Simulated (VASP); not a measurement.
# H5CF: single point with PBE+D3(BJ)

H5CF:

```
CELL_PARAMETERS angstrom
7.85683 0.00000 0.00000
0.00000 7.85683 0.00000
0.00000 0.00000 7.85683
ATOMIC_POSITIONS crystal
C 0.39558 0.04611 0.58087
C 0.08797 0.72957 0.19803
C 0.57157 0.99274 0.18007
C 0.96785 0.28593 0.69622
C 0.00458 0.18460 0.21639
H 0.37243 0.14037 0.48364
H 0.53489 0.03626 0.59832
H 0.35606 0.92181 0.54256
H 0.33651 0.07358 0.71277
H 0.18118 0.63588 0.24700
H 0.09160 0.83683 0.28055
H 0.96580 0.67311 0.17659
H 0.12765 0.78593 0.08029
H 0.61014 0.05862 0.29885
H 0.58372 0.86089 0.20247
H 0.66158 0.03201 0.08959
H 0.44187 0.04131 0.15214
H 0.03612 0.31384 0.81756
H 0.91520 0.15420 0.68007
H 0.06342 0.29970 0.60251
H 0.87582 0.38731 0.68726
H 0.09327 0.25839 0.14846
H 0.06686 0.13126 0.33573
H 0.97738 0.07723 0.13111
H 0.88470 0.24948 0.24446
H 0.16743 0.61096 0.77875
H 0.59114 0.53776 0.14400
H 0.89877 0.73973 0.75065
H 0.40021 0.56404 0.86569
H 0.67702 0.70101 0.86491
F 0.07380 0.67716 0.70209
F 0.59838 0.50298 0.26082
F 0.78332 0.79446 0.76955
F 0.28543 0.52095 0.85088
F 0.57774 0.64218 0.94092
```

* Program: VASP 6.6.1
* Task: single point
* Functional: PBE
* Dispersion: D3(BJ)
* Potentials or basis: VASP PAW PBE potentials, release 64 (C, H, F)
* Cutoff: 520 eV
* k mesh: 1 × 1 × 1
* Occupations: fermi-dirac, width 0.02 eV
* Spin: no spin polarisation
* Dipole correction: no
* Further INCAR settings: LREAL = Auto; ALGO = Normal; EDIFF = 1e-06; NBANDS = 63

| Item | Value |
| --- | --- |
| Pressure | -0.3 GPa |
| Largest force | 2.502 eV/Å |
| Band gap on the k mesh | 6.55 eV |
| Dispersion energy per atom | -0.023 eV |

Forces on the atoms (eV/Å):
```
C    0.532  0.251  2.214
C    1.119 -0.543  0.009
C   -0.877  1.696  1.618
C    0.132 -0.592  1.267
C   -0.324 -1.808  1.176
H   -0.393  0.387 -0.120
H   -0.166  0.158  0.069
H   -0.538 -0.794 -0.451
H    0.504  0.004 -1.603
H   -0.263  0.141 -0.376
H   -0.541  0.589  1.042
H   -0.820 -0.250  0.325
H    0.567 -0.041 -0.977
H   -0.079 -0.213 -0.215
H   -0.315 -1.383  0.107
H    0.906  0.462 -1.438
H    0.376 -0.556 -0.159
H   -0.450 -0.814 -0.192
H    0.094  0.860  0.579
H    0.777  0.354 -1.197
H   -0.657  0.113 -0.443
H    0.948  1.269 -0.529
H   -0.631  0.554 -0.945
H   -0.163 -0.085  0.175
H    0.167  0.198  0.091
H   -1.315  1.011 -1.195
H    0.114 -0.012  0.517
H    0.016  0.164 -0.085
H    0.455  0.436  0.217
H   -1.053 -0.324  0.658
F    0.556 -0.481  1.091
F   -0.052  0.090 -0.568
F    0.501 -0.614  0.138
F    0.124 -0.430  0.179
F    0.749  0.202 -0.979
```

Stress tensor (GPa, compression positive):
```
-0.89  0.69 -0.79
 0.69  0.53 -0.05
-0.79 -0.05 -0.51
```

Levels at points of the mesh, in eV from the valence-band top:
```csv
k point,band 37,band 38,band 39,band 40,band 41,band 42,band 43,band 44
"(0.00, 0.00, 0.00)",-0.35,-0.10,-0.09,0.00,6.55,8.75,8.81,9.22
```

Wall time 46 s on 1 thread of Intel Xeon 8481C (shared host), peak memory 0.44 GiB.

Caveat: the k points lie up to 0.80 Å⁻¹ apart.
